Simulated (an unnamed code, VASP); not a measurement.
## Two plane-wave programs on P

```
CELL_PARAMETERS angstrom
-0.02535 -0.01565 2.43199
5.72987 0.05750 -0.06065
0.11499 11.44116 -0.07490
ATOMIC_POSITIONS crystal
P 0.00621 0.69947 0.50135
P 0.02102 0.70350 0.00523
P 0.98088 0.28626 0.49996
P 0.00906 0.30264 0.00299
P 0.99105 0.01087 0.35087
P 0.01337 0.99987 0.84879
P 0.94618 0.99959 0.14858
P 0.03223 0.99779 0.64222
```

Change from the starting cell: cell x2, atoms moved at random (sigma 0.05 Å) and cell strained at random (1.5 %), then relaxed without symmetry.

Alike in both runs: task relaxation of cell and atoms; functional PBE; k mesh 8 × 4 × 2; occupations gaussian, width 0.2 eV; no spin polarisation.

```csv
,VASP,unnamed code
version,VASP 6.6.1,unnamed code
potentials or method,"VASP PAW PBE potentials, release 64 (P)","scalar-relativistic, plane waves, PAW"
plane-wave cutoff (eV),600,420
valence electrons in the cell,40,40
```

```tsv
	VASP	unnamed code	unnamed code less VASP
gap on the k mesh at the Fermi level, each at its own relaxed structure (eV)	none	none	-
relaxed volume (Å³/atom)	19.55	19.61	+0.063
relaxed length of the cell vector where the two differ most in proportion (Å)	5.729	5.737	+0.0084
```

A gap of «none» marks a metal or a gap that the smearing closes.

Cost of the runs:

- unnamed code: 147 s of wall time on 1 thread of an Intel Xeon at 2.5 GHz (Skylake/Cascade Lake), started by `dft run input.yaml --threads 1 --pin off --max-ram 2560MiB --backend cpu --events-out ev --progress --plain --runs-dir out`.

Each run was timed once on a shared host, so it is rough. The unnamed code's time covers its whole relaxation, of 6 steps. The unnamed code was a development build.
